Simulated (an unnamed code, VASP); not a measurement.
**One calculation of ZrS, two programs**

```
CELL_PARAMETERS angstrom
0.00000 2.58308 2.58308
2.58308 0.00000 2.58308
2.58308 2.58308 0.00000
ATOMIC_POSITIONS crystal
Zr 0.00000 0.00000 0.00000
S 0.50000 0.50000 0.50000
```

Alike in both runs: functional PBEsol; k mesh 14 × 14 × 14; occupations gaussian, width 0.1 eV; no spin polarisation.

The unnamed code relaxed the structure, and its values are those at the end. VASP's run is a single point on that final structure, the one shown.

```csv
,VASP,unnamed code
version,VASP 6.6.1,unnamed code
potentials or method,"VASP PAW PBE potentials, release 64 (Zr_sv, S), cutoff 520 eV","scalar-relativistic, plane waves, PAW"
valence electrons in the cell,18,18
```

The unnamed code gave:

- gap on the k mesh at the Fermi level (eV): none
- pressure (GPa): 0.0

Problem. What did VASP give for the same quantities?

Solution. gap on the k mesh at the Fermi level (eV): none; pressure (GPa): 0.2.

VASP's potentials were made for PBE, not for PBEsol. A gap of «none» marks a metal or a gap that the smearing closes. The functional is the same, so the differences come from potentials, cutoffs and numerics.

How long it took:

- unnamed code: 38 s of wall time on 1 thread of an Intel Xeon at 2.5 GHz (Skylake/Cascade Lake), started by `dft run input.yaml --threads 1 --pin off --max-ram 2560MiB --backend cpu --events-out ev --progress --plain --runs-dir out`.

Each run was timed once on a shared host, so it is rough. The unnamed code's time covers its whole relaxation, of 5 steps. The unnamed code was a development build. These times show the scale of the cost.
